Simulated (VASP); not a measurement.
# Fe (P6_3/mmc) in VASP: further runs

Fe is run at these levels: PBE; tasks: electric field gradients.

All numbers are computed with VASP 6.6.1; they aren't measurements. Logs are shortened: lines on timing, memory, paths and dates and some standing lists are left out, and cuts for length are marked.

## (1) The cell of the first run

The structure is hexagonal, space group P6_3/mmc (No. 194). Conventional cell: a = 2.450 Å, b = 2.450 Å, c = 3.867 Å, α = 90.00°, β = 90.00°, γ = 120.00°. Within 3.2 Å of Fe (site symmetry -6m2) lie 12 Fe at 2.40 to 2.45 Å.

## (2) Electric field gradients, PBE (volume scaled by 1.02)

The input, INCAR:

```
  PREC = Accurate
  ENCUT = 520
  EDIFF = 1E-8
  ISMEAR = -1
  SIGMA = 0.08
  LREAL = F
  LASPH = T
  NELM = 100
  ALGO = Normal
  ISIF = 2
  LWAVE = F
  LCHARG = F
  GGA = PE
  LEFG = T
  NBANDS = 15
```

The input, KPOINTS:

```
regular mesh
0
Gamma
  17 17 10
```

The input, POSCAR:

```
Fe
1.0
    2.4502783040      0.0000000000      0.0000000000
   -1.2251391520      2.1220032576      0.0000000000
    0.0000000000      0.0000000000      3.8673784861
Fe
2
Direct
    0.3333333333      0.6666666667      0.2500000000
    0.6666666667      0.3333333333      0.7500000000
```

Potentials or basis: VASP PAW PBE potentials, release 64 (Fe).

Command:

```sh
> cat potpaw_PBE.64/Fe/POTCAR > POTCAR
> mpirun -np 1 vasp_std > vasp.out
```

OUTCAR:

```text
PREC = Accurate
   ENCUT = 520
   EDIFF = 1E-8
   ISMEAR = -1
   LREAL = F
   LASPH = T
   NELM = 100
   ISIF = 2
   GGA = PE

 ion  position               nearest neighbor table
   1  0.333  0.667  0.250-   2 2.40   2 2.40   2 2.40   2 2.40   2 2.40   2 2.40
   2  0.667  0.333  0.750-   1 2.40   1 2.40   1 2.40   1 2.40   1 2.40   1 2.40

  LATTYP: Found a hexagonal cell.
 ALAT       =     2.4502783040
 C/A-ratio  =     1.5783425417

  Lattice vectors:

 A1 = (   2.4502783040,   0.0000000000,   0.0000000000)
 A2 = (  -1.2251391520,   2.1220032576,   0.0000000000)
 A3 = (   0.0000000000,   0.0000000000,   3.8673784861)

Analysis of symmetry for initial positions (statically):
=====================================================================
 Subroutine PRICEL returns:
 Original cell was already a primitive cell.

 Routine SETGRP: Setting up the symmetry group for a
 hexagonal supercell.

 Subroutine GETGRP returns: Found 24 space group operations
 (whereof 12 operations were pure point group operations)
 out of a pool of 24 trial point group operations.

The static configuration has the point symmetry D_3d.
 The point group associated with its full space group is D_6h.

Analysis of symmetry for dynamics (positions and initial velocities):
=====================================================================
 Subroutine PRICEL returns:
 Original cell was already a primitive cell.

 Routine SETGRP: Setting up the symmetry group for a
 hexagonal supercell.

 Subroutine GETGRP returns: Found 24 space group operations
 (whereof 12 operations were pure point group operations)
 out of a pool of 24 trial point group operations.

The dynamic configuration has the point symmetry D_3d.
 The point group associated with its full space group is D_6h.

 Subroutine INISYM returns: Found 24 space group operations
 (whereof 12 operations are pure point group operations),
 and found     1 'primitive' translations

----------------------------------------------------------------------------------------

                                     Primitive cell

  volume of cell :      20.1084

  direct lattice vectors                    reciprocal lattice vectors
     2.450278304  0.000000000  0.000000000     0.408116906  0.235626405  0.000000000
    -1.225139152  2.122003258  0.000000000     0.000000000  0.471252811  0.000000000
     0.000000000  0.000000000  3.867378486     0.000000000  0.000000000  0.258573089

  length of vectors
     2.450278304  2.450278304  3.867378486     0.471252811  0.471252811  0.258573089

  position of ions in fractional coordinates (direct lattice)
     0.333333333  0.666666667  0.250000000
     0.666666667  0.333333333  0.750000000

  ion indices of the primitive-cell ions
   primitive index   ion index
                 1           1
                 2           2

----------------------------------------------------------------------------------------

 KPOINTS: regular mesh

Automatic generation of k-mesh.
 Grid dimensions read from file:
 generate k-points for:   17   17   10

 Generating k-lattice:

  Cartesian coordinates                     Fractional coordinates (reciprocal lattice)
     0.024006877  0.013860377  0.000000000     0.058823529  0.000000000  0.000000000
     0.000000000  0.027720754  0.000000000     0.000000000  0.058823529  0.000000000
     0.000000000  0.000000000  0.025857309     0.000000000  0.000000000  0.100000000

  Length of vectors
     0.027720754  0.027720754  0.025857309

  Shift w.r.t. Gamma in fractional coordinates (k-lattice)
     0.000000000  0.000000000  0.000000000

 Subroutine IBZKPT returns following result:
 ===========================================

 Found    198 irreducible k-points:

[... 34 lines left out ...]
   NGXF,Y,Z  is equivalent  to a cutoff of  24.43, 24.43, 25.79 a.u.
 SYSTEM =  unknown system
   PREC   = accura    normal or accurate (medium, high low for compatibility)
   ISTART =      0    job   : 0-new  1-cont  2-samecut
   ICHARG =      2    charge: 1-file 2-atom 10-const
   ISPIN  =      1    spin polarized calculation?
   LNONCOLLINEAR =      F non collinear calculations
   LSORBIT =      F    spin-orbit coupling
   LASPH  =      T    aspherical Exc in radial PAW
   ENCUT  =  520.0 eV  38.22 Ry    6.18 a.u.   4.56  4.56  7.19*2*pi/ulx,y,z
   NELM   =    100;   NELMIN=  2; NELMDL= -5     # of ELM steps
   EDIFF  = 0.1E-07   stopping-criterion for ELM
   LREAL  =      F    real-space projection
   EDIFFG = 0.1E-06   stopping-criterion for IOM
   NSW    =      0    number of steps for IOM
   IBRION =     -1    ionic relax: 0-MD 1-quasi-New 2-CG
   NFREE  =      0    steps in history (QN), initial steepest desc. (CG)
   ISIF   =      2    stress and relaxation
   ISYM   =      2    0-nonsym 1-usesym 2-fastsym
   POTIM  = 0.5000    time-step for ionic-motion
   TEBEG  =    0.0;   TEEND  =   0.0 temperature during run
   PSTRESS=    0.0 pullay stress
   NELECT =      16.0000    total number of electrons
   NUPDOWN=      -1.0000    fix difference up-down
   EMIN   =  10.00;   EMAX   =-10.00  energy-range for DOS
   EFERMI =   0.00;   METHOD = LEGACY
   ISMEAR =    -1;   SIGMA  =   0.08  broadening in eV -4-tet -1-fermi 0-gaus
   EFERMI_NEDOS =   21; number of points for ismear=-14 and -15
   IALGO  =     38    algorithm
   IMIX   =      4    mixing-type and parameters
     AMIX     =   0.40;   BMIX     =  1.00
     AMIX_MAG =   1.60;   BMIX_MAG =  1.00
  volume/ion in A,a.u.               =      10.05        67.85
  Fermi-wavevector in a.u.,A,eV,Ry     =   1.517011  2.866735 31.311399  2.301323
  Thomas-Fermi vector in A             =   2.626324
   LORBIT       =      0    0 simple, 1 ext, 2 COOP (PROOUT), +10 PAW based schemes
   GGA     = PE    functional components
   LHFCALC =     F    Hartree Fock is set to
   AEXX    =    0.0000 exact exchange contribution
   IVDW    =     0    specifies the selected vdW correction
   LEPSILON=     F    determine dielectric tensor
   LRPA    =     F    only Hartree local field effects (RPA)
 non-spin polarized calculation
  energy-cutoff  :      520.00
  volume of cell :       20.11
 maximum number of plane-waves:       556
   NGX =  9   NGY =  9   NGZ = 15

 number of electron      16.0000009 magnetization

 Free energy of the ion-electron system (eV)
  ---------------------------------------------------
  ext. energy  EPLUGINS =         0.00000000
  ---------------------------------------------------
  free energy    TOTEN  =       -16.33109557 eV

  energy without entropy =      -16.27606514  energy(sigma->0) =      -16.30358035

 E-fermi :   7.0635     XC(G=0): -13.8704

 val. band max:        7.0617152087   @ k =   0.2941  -0.0000   0.2000
 cond. band min:       7.0642141720   @ k =   0.2941  -0.0000   0.0000
 fundamental gap:      0.0024989632
 Fermi energy:         7.0635090165

 k-point     1 :       0.0000    0.0000    0.0000
  band No.  band energies     occupation
      1      -1.9326      2.00000
      2       2.0514      2.00000
      3       5.3781      2.00000
      4       5.3781      2.00000
      5       5.5216      2.00000
      6       5.8558      2.00000
      7       5.8558      2.00000
      8       6.1937      1.99996
      9       6.1937      1.99996
     10       7.6286      0.00171
     11       7.7858      0.00024
     12       7.7858      0.00024
     13      15.9955      0.00000
     14      29.0461      0.00000
[... 401 lines left out ...]
      2       3.3482      2.00000
      3       3.6790      2.00000
      4       3.8632      2.00000
      5       5.1359      2.00000
      6       5.5376      2.00000
      7       5.9282      2.00000
      8       6.5906      1.99460
      9       7.1735      0.40378
     10       7.7071      0.00064
     11       8.0035      0.00002
     12      14.4858      0.00000
     13      16.4315      0.00000
     14      20.5829      0.00000
     15      21.3611      0.00000

 [... further k-points ...]

------------------------ aborting loop because EDIFF is reached ----------------------------------------

  FORCE on cell =-STRESS in cart. coord.  units (eV):
  Direction    XX          YY          ZZ          XY          YZ          ZX
  --------------------------------------------------------------------------------------
  -------------------------------------------------------------------------------------
  Total        0.4410914      0.4410914      0.5486699      0.0000000      0.0000000      0.0000000
  in kB       35.1447927     35.1447927     43.7163222      0.0000000      0.0000000      0.0000000
  external PRESSURE =      38.0019692 kB  Pullay stress =       0.0000000 kB

 VOLUME and BASIS-vectors are now :
 -----------------------------------------------------------------------------
  energy-cutoff  :      520.00
  volume of cell :       20.11
      direct lattice vectors                 reciprocal lattice vectors
     2.450278304  0.000000000  0.000000000     0.408116906  0.235626405  0.000000000
    -1.225139152  2.122003258  0.000000000     0.000000000  0.471252811  0.000000000
     0.000000000  0.000000000  3.867378486     0.000000000  0.000000000  0.258573089

 POSITION                                       TOTAL-FORCE (eV/Angst)
 -----------------------------------------------------------------------------------
     -0.00000      1.41467      0.96684         0.000000     -0.000000      0.000000
      1.22514      0.70733      2.90053         0.000000      0.000000      0.000000
 -----------------------------------------------------------------------------------
    total drift:                                0.000000     -0.000000     -0.000000

  FREE ENERGIE OF THE ION-ELECTRON SYSTEM (eV)
  ---------------------------------------------------
  free  energy   TOTEN  =       -16.3310955692 eV

  energy  without entropy=      -16.2760651392  energy(sigma->0) =      -16.30358035

 Electric field gradients (V/A^2)
---------------------------------------------------------------------
 ion       V_xx      V_yy      V_zz      V_xy      V_xz      V_yz
---------------------------------------------------------------------
   1       3.767     3.767    -7.534    -0.000     0.000    -0.000
   2       3.767     3.767    -7.534    -0.000    -0.000     0.000
---------------------------------------------------------------------

 Electric field gradients after diagonalization (V/A^2)
 (convention: |V_zz| > |V_xx| > |V_yy|)
----------------------------------------------------------------------
 ion       V_xx      V_yy      V_zz     asymmetry (V_yy - V_xx)/ V_zz
----------------------------------------------------------------------
   1       3.767     3.766    -7.534       0.000
   2       3.767     3.766    -7.534       0.000
----------------------------------------------------------------------

           NMR quadrupolar parameters

 Cq : quadrupolar parameter    Cq=e*Q*V_zz/h
 eta: asymmetry parameters     (V_yy - V_xx)/ V_zz
 Q  : nuclear electric quadrupole moment in mb (millibarn)
----------------------------------------------------------------------
 ion       Cq(MHz)       eta       Q (mb)
----------------------------------------------------------------------
   1      -0.018       0.000       1.000
   2      -0.018       0.000       1.000
----------------------------------------------------------------------
```

Wall time 39 s (1 thread of AMD EPYC 7R13 (Zen 3), shared host); peak memory 0.13 GiB.

Results:

```
Free energy            : -16.3311 eV
Pressure               : 3.8 GPa
Band gap on the k mesh : zero (band 8 reaches 7.91 eV, above the bottom of band 9 at 6.06 eV)
```

Electric field gradients, principal values (V/Å²):
```csv
atom,least,middle,greatest (by size)
1 Fe,3.766,3.767,-7.534
2 Fe,3.766,3.767,-7.534
```

Caveat: without QUAD_EFG the Cq values of the log hold for a quadrupole moment of 1 mb, not for the nuclei; the run has no spin polarisation. Spin polarisation is off, so any magnetic state and its effect on volume and gap are missing.

[end of part 1 of 3]
